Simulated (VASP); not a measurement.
# Cd2O3 (R-3c) in VASP: a series of runs

The runs below take Cd2O3 through single point, with PBE.

All numbers are computed with VASP 6.6.1; they aren't measurements. Logs are shortened: lines on timing, memory, paths and dates and some standing lists are left out, and cuts for length are marked.

## 1. The cell of the first run

Symmetry: R-3c, No. 167, trigonal system. The conventional cell has a = 5.351 Å, b = 5.351 Å, c = 14.150 Å, α = 90.00°, β = 90.00°, γ = 120.00°. Within 2.7 Å of Cd (site symmetry 3) lie 6 O at 2.06 to 2.20 Å. O (site symmetry 2) has 4 Cd at 2.06 to 2.20 Å and 4 O at 2.76 to 2.87 Å within 2.9 Å.

## 2. Single point, PBE

File INCAR:

```
SYSTEM = Cd2O3
PREC     = Accurate       ! precision mode
ENCUT    = 700            ! plane-wave cutoff, eV
EDIFF    = 1E-6           ! SCF threshold, eV
ISMEAR   = -1             ! smearing method
SIGMA    = 0.1            ! smearing width, eV
LREAL    = .FALSE.        ! projectors in reciprocal space
LASPH    = .TRUE.         ! aspherical terms in the spheres
NELM     = 120            ! most SCF steps
ALGO     = Normal         ! electronic algorithm
ISIF     = 2              ! what is computed and relaxed
LWAVE    = .FALSE.        ! write WAVECAR
LCHARG   = .TRUE.         ! write CHGCAR
GGA      = PE             ! functional
LELF     = .TRUE.         ! ELF
LVHAR    = .TRUE.       
NBANDS   = 69             ! bands
GGA_COMPAT= .FALSE.
```

File KPOINTS:

```
Automatic mesh
0
G
  7 7 7
  0 0 0
```

File POSCAR:

```
Cd2O3
1.0
    2.6753740000      4.6338830000      0.0000000000
   -2.6753740000      4.6338830000      0.0000000000
    0.0000000000     -3.0892550000      4.7165680000
Cd O
4 6
Direct
    0.3573100000      0.3573100000      0.0719300000
    0.1426900000      0.1426900000      0.4280700000
    0.6426900000      0.6426900000      0.9280700000
    0.8573100000      0.8573100000      0.5719300000
    0.5480000000      0.9520000000      0.7500000000
    0.2500000000      0.5480000000      0.7500000000
    0.9520000000      0.2500000000      0.7500000000
    0.4520000000      0.0480000000      0.2500000000
    0.7500000000      0.4520000000      0.2500000000
    0.0480000000      0.7500000000      0.2500000000
```

Potentials or basis: VASP PAW PBE potentials, release 64 (Cd_sv_GW, O).

Launch:

```bash
cat potpaw_PBE.64/Cd_sv_GW/POTCAR potpaw_PBE.64/O/POTCAR > POTCAR
mpirun -np 1 vasp_std > vasp.out
```

OUTCAR:

```text
SYSTEM = Cd2O3
   PREC = Accurate
   ENCUT = 700
   EDIFF = 1E-6
   ISMEAR = -1
   LREAL = .FALSE.
   LASPH = .TRUE.
   NELM = 120
   ISIF = 2
   GGA = PE

 ion  position               nearest neighbor table
   1  0.357  0.357  0.072-   8 2.06   9 2.06  10 2.06   6 2.20   7 2.20   5 2.20
   2  0.143  0.143  0.428-   8 2.06  10 2.06   9 2.06   7 2.20   6 2.20   5 2.20
   3  0.643  0.643  0.928-   5 2.06   6 2.06   7 2.06   9 2.20  10 2.20   8 2.20
   4  0.857  0.857  0.572-   5 2.06   7 2.06   6 2.06  10 2.20   9 2.20   8 2.20
   5  0.548  0.952  0.750-   3 2.06   4 2.06   1 2.20   2 2.20
   6  0.250  0.548  0.750-   3 2.06   4 2.06   1 2.20   2 2.20
   7  0.952  0.250  0.750-   4 2.06   3 2.06   2 2.20   1 2.20
   8  0.452  0.048  0.250-   1 2.06   2 2.06   3 2.20   4 2.20
   9  0.750  0.452  0.250-   1 2.06   2 2.06   3 2.20   4 2.20
  10  0.048  0.750  0.250-   2 2.06   1 2.06   4 2.20   3 2.20

  LATTYP: Found a trigonal (rhomboedric) cell.
 ALAT       =     5.6382191689
 COS(alpha) =     0.5496863698

  Lattice vectors:

 A1 = (   2.6753740000,   1.5446280000,   4.7165680000)
 A2 = (  -2.6753740000,   1.5446280000,   4.7165680000)
 A3 = (   0.0000000000,  -3.0892550000,   4.7165680000)

Analysis of symmetry for initial positions (statically):
=====================================================================
 Subroutine PRICEL returns:
 Original cell was already a primitive cell.

 Routine SETGRP: Setting up the symmetry group for a
 trigonal (rhombohedral) supercell.

 Subroutine GETGRP returns: Found 12 space group operations
 (whereof  6 operations were pure point group operations)
 out of a pool of 12 trial point group operations.

The static configuration has the point symmetry S_6 .
 The point group associated with its full space group is D_3d.

Analysis of symmetry for dynamics (positions and initial velocities):
=====================================================================
 Subroutine PRICEL returns:
 Original cell was already a primitive cell.

 Routine SETGRP: Setting up the symmetry group for a
 trigonal (rhombohedral) supercell.

 Subroutine GETGRP returns: Found 12 space group operations
 (whereof  6 operations were pure point group operations)
 out of a pool of 12 trial point group operations.

The dynamic configuration has the point symmetry S_6 .
 The point group associated with its full space group is D_3d.

 Subroutine INISYM returns: Found 12 space group operations
 (whereof  6 operations are pure point group operations),
 and found     1 'primitive' translations

----------------------------------------------------------------------------------------

                                     Primitive cell

  volume of cell :     116.9461

  direct lattice vectors                    reciprocal lattice vectors
     2.675374000  4.633883000  0.000000000     0.186889758  0.107900868  0.070672849
    -2.675374000  4.633883000  0.000000000    -0.186889758  0.107900868  0.070672849
     0.000000000 -3.089255000  4.716568000     0.000000000  0.000000000  0.212018569

  length of vectors
     5.350747396  5.350747396  5.638218704     0.227079349  0.227079349  0.212018569

  position of ions in fractional coordinates (direct lattice)
     0.357310000  0.357310000  0.071930000
     0.142690000  0.142690000  0.428070000
     0.642690000  0.642690000  0.928070000
     0.857310000  0.857310000  0.571930000
     0.548000000  0.952000000  0.750000000
     0.250000000  0.548000000  0.750000000
     0.952000000  0.250000000  0.750000000
     0.452000000  0.048000000  0.250000000
     0.750000000  0.452000000  0.250000000
     0.048000000  0.750000000  0.250000000

  ion indices of the primitive-cell ions
   primitive index   ion index
                 1           1
                 2           2
                 3           3
                 4           4
                 5           5
                 6           6
                 7           7
                 8           8
                 9           9
                10          10

----------------------------------------------------------------------------------------

 KPOINTS: Automatic mesh

Automatic generation of k-mesh.
 Grid dimensions read from file:
 generate k-points for:    7    7    7

 Generating k-lattice:

  Cartesian coordinates                     Fractional coordinates (reciprocal lattice)
     0.026698537  0.015414410  0.010096121     0.142857143 -0.000000000  0.000000000
    -0.026698537  0.015414410  0.010096121    -0.000000000  0.142857143  0.000000000
     0.000000000  0.000000000  0.030288367     0.000000000  0.000000000  0.142857143

  Length of vectors
     0.032439907  0.032439907  0.030288367

  Shift w.r.t. Gamma in fractional coordinates (k-lattice)
     0.000000000  0.000000000  0.000000000

 Subroutine IBZKPT returns following result:
 ===========================================

 Found     44 irreducible k-points:

 Following reciprocal coordinates:
            Coordinates               Weight
  0.000000  0.000000  0.000000      1.000000
  0.142857 -0.000000 -0.000000      6.000000
  0.285714  0.000000  0.000000      6.000000
  0.428571 -0.000000  0.000000      6.000000
  0.142857  0.142857 -0.000000      6.000000
  0.285714  0.142857  0.000000     12.000000
[... 16 lines left out ...]
  0.142857  0.142857  0.142857      6.000000
  0.285714  0.142857  0.142857     12.000000
 [... further k-points ...]
   k-points           NKPTS =     44   k-points in BZ     NKDIM =     44   number of bands    NBANDS=     69
   number of dos      NEDOS =    301   number of ions     NIONS =     10
   total plane-waves  NPLWV = 115200
   dimension x,y,z NGX =    48 NGY =   48 NGZ =   50
   dimension x,y,z NGXF=    96 NGYF=   96 NGZF=  100
   ions per type =               4   6
   NGX,Y,Z   is equivalent  to a cutoff of  14.91, 14.91, 14.74 a.u.
   NGXF,Y,Z  is equivalent  to a cutoff of  29.83, 29.83, 29.49 a.u.
 SYSTEM =  Cd2O3
   PREC   = accura    normal or accurate (medium, high low for compatibility)
   ISTART =      0    job   : 0-new  1-cont  2-samecut
   ICHARG =      2    charge: 1-file 2-atom 10-const
   ISPIN  =      1    spin polarized calculation?
   LNONCOLLINEAR =      F non collinear calculations
   LSORBIT =      F    spin-orbit coupling
   LASPH  =      T    aspherical Exc in radial PAW
   ENCUT  =  700.0 eV  51.45 Ry    7.17 a.u.  11.54 11.54 12.16*2*pi/ulx,y,z
   NELM   =    120;   NELMIN=  2; NELMDL= -5     # of ELM steps
   EDIFF  = 0.1E-05   stopping-criterion for ELM
   LREAL  =      F    real-space projection
   EDIFFG = 0.1E-04   stopping-criterion for IOM
   NSW    =      0    number of steps for IOM
   IBRION =     -1    ionic relax: 0-MD 1-quasi-New 2-CG
   NFREE  =      0    steps in history (QN), initial steepest desc. (CG)
   ISIF   =      2    stress and relaxation
   ISYM   =      2    0-nonsym 1-usesym 2-fastsym
   POTIM  = 0.5000    time-step for ionic-motion
   TEBEG  =    0.0;   TEEND  =   0.0 temperature during run
   PSTRESS=    0.0 pullay stress
   NELECT =     116.0000    total number of electrons
   NUPDOWN=      -1.0000    fix difference up-down
   EMIN   =  10.00;   EMAX   =-10.00  energy-range for DOS
   EFERMI =   0.00;   METHOD = LEGACY
   ISMEAR =    -1;   SIGMA  =   0.10  broadening in eV -4-tet -1-fermi 0-gaus
   EFERMI_NEDOS =   21; number of points for ismear=-14 and -15
   IALGO  =     38    algorithm
   IMIX   =      4    mixing-type and parameters
     AMIX     =   0.40;   BMIX     =  1.00
     AMIX_MAG =   1.60;   BMIX_MAG =  1.00
  volume/ion in A,a.u.               =      11.69        78.92
  Fermi-wavevector in a.u.,A,eV,Ry     =   1.632672  3.085303 36.267932  2.665618
  Thomas-Fermi vector in A             =   2.724604
   LORBIT       =      0    0 simple, 1 ext, 2 COOP (PROOUT), +10 PAW based schemes
   GGA     = PE    functional components
   LHFCALC =     F    Hartree Fock is set to
   AEXX    =    0.0000 exact exchange contribution
   IVDW    =     0    specifies the selected vdW correction
   LEPSILON=     F    determine dielectric tensor
   LRPA    =     F    only Hartree local field effects (RPA)
 non-spin polarized calculation
  energy-cutoff  :      700.00
  volume of cell :      116.95
 maximum number of plane-waves:      4941
 NGX is ok and might be reduce to    48

 number of electron     116.0000005 magnetization

 Free energy of the ion-electron system (eV)
  ---------------------------------------------------
  ext. energy  EPLUGINS =         0.00000000
  ---------------------------------------------------
  free energy    TOTEN  =       -36.13632580 eV

  energy without entropy =      -35.78072539  energy(sigma->0) =      -35.95852559

 E-fermi :   4.6023     XC(G=0): -11.8025

 val. band max:        4.5929808690   @ k =   0.4286  -0.0000   0.1429
 cond. band min:       4.6025488322   @ k =   0.4286   0.4286   0.1429
 fundamental gap:      0.0095679632
 Fermi energy:         4.6022865929

 k-point     1 :       0.0000    0.0000    0.0000
  band No.  band energies     occupation
      1     -96.0549      2.00000
      2     -96.0538      2.00000
      3     -96.0536      2.00000
      4     -96.0527      2.00000
      5     -57.1442      2.00000
      6     -57.1442      2.00000
[... 61 lines left out ...]
     68      15.7478      0.00000
     69      15.8454      0.00000

 k-point     2 :       0.1429   -0.0000   -0.0000
  band No.  band energies     occupation
      1     -96.0549      2.00000
      2     -96.0538      2.00000
      3     -96.0536      2.00000
      4     -96.0527      2.00000
      5     -57.1442      2.00000
      6     -57.1440      2.00000
[... 61 lines left out ...]
     68      15.6092      0.00000
     69      16.3685      0.00000

 k-point     3 :       0.2857    0.0000    0.0000
  band No.  band energies     occupation
      1     -96.0547      2.00000
      2     -96.0539      2.00000
      3     -96.0536      2.00000
      4     -96.0529      2.00000
      5     -57.1443      2.00000
      6     -57.1443      2.00000
[... 1501 lines left out ...]
     68      15.7643      0.00000
     69      16.1389      0.00000

 k-point    24 :       0.2857    0.1429    0.1429
  band No.  band energies     occupation
      1     -96.0546      2.00000
      2     -96.0540      2.00000
      3     -96.0535      2.00000
      4     -96.0530      2.00000
      5     -57.1454      2.00000
      6     -57.1446      2.00000
[... 61 lines left out ...]
     68      15.7634      0.00000
     69      16.3869      0.00000

 [... further k-points ...]

------------------------ aborting loop because EDIFF is reached ----------------------------------------

  FORCE on cell =-STRESS in cart. coord.  units (eV):
  Direction    XX          YY          ZZ          XY          YZ          ZX
  --------------------------------------------------------------------------------------
  -------------------------------------------------------------------------------------
  Total       23.1765940     23.1765871     17.9612941      0.0000000      0.0000013     -0.0000000
  in kB      317.5225210    317.5224255    246.0721951      0.0000000      0.0000174     -0.0000000
  external PRESSURE =     293.7057139 kB  Pullay stress =       0.0000000 kB

 VOLUME and BASIS-vectors are now :
 -----------------------------------------------------------------------------
  energy-cutoff  :      700.00
  volume of cell :      116.95
      direct lattice vectors                 reciprocal lattice vectors
     2.675374000  4.633883000  0.000000000     0.186889758  0.107900868  0.070672849
    -2.675374000  4.633883000  0.000000000    -0.186889758  0.107900868  0.070672849
     0.000000000 -3.089255000  4.716568000     0.000000000  0.000000000  0.212018569

 POSITION                                       TOTAL-FORCE (eV/Angst)
 -----------------------------------------------------------------------------------
      0.00000      3.08926      0.33926        -0.000000     -0.000000     -0.285584
      0.00000      0.00000      2.01902        -0.000000      0.000000      0.285584
      0.00000      3.08926      4.37731        -0.000000      0.000000      0.285584
      0.00000      6.17851      2.69755        -0.000000     -0.000000     -0.285584
     -1.08085      4.63388      3.53743        -0.370301     -0.000000     -0.000000
     -0.79726      1.38090      3.53743         0.185151     -0.320690     -0.000000
      1.87811      3.25299      3.53743         0.185151      0.320690     -0.000000
      1.08085      1.54463      1.17914         0.370301     -0.000000     -0.000000
      0.79726      4.79761      1.17914        -0.185151      0.320690     -0.000000
     -1.87811      2.92552      1.17914        -0.185151     -0.320690     -0.000000
 -----------------------------------------------------------------------------------
    total drift:                               -0.000000     -0.000000      0.000000

  FREE ENERGIE OF THE ION-ELECTRON SYSTEM (eV)
  ---------------------------------------------------
  free  energy   TOTEN  =       -36.1363257985 eV

  energy  without entropy=      -35.7807253903  energy(sigma->0) =      -35.95852559
```

Wall time 10 min (1 thread of Intel Xeon 6975P-C (Granite Rapids), shared host); peak memory 0.59 GiB.

What came out:

```yaml
Free_energy: -36.1363 eV
Pressure: 29.4 GPa
Largest_force: 0.370 eV/Å
Band_gap_on_the_k_mesh: zero (bands 58 and 59 overlap by 0.26 eV)
```

Forces in eV/Å, atoms in the order of the input:
```
Cd   0.000  0.000 -0.286
Cd   0.000  0.000  0.286
Cd   0.000  0.000  0.286
Cd   0.000  0.000 -0.286
O   -0.370  0.000  0.000
O    0.185 -0.321  0.000
O    0.185  0.321  0.000
O    0.370  0.000  0.000
O   -0.185  0.321  0.000
O   -0.185 -0.321  0.000
```

Caveat: the stress differs along the axes, from 25 to 32 GPa; semilocal functionals underestimate gaps, and a narrow one can read as zero.

(Part 1 of 2 ends here.)

The gap in the log of VASP goes by the Fermi energy; the results here count the filled bands.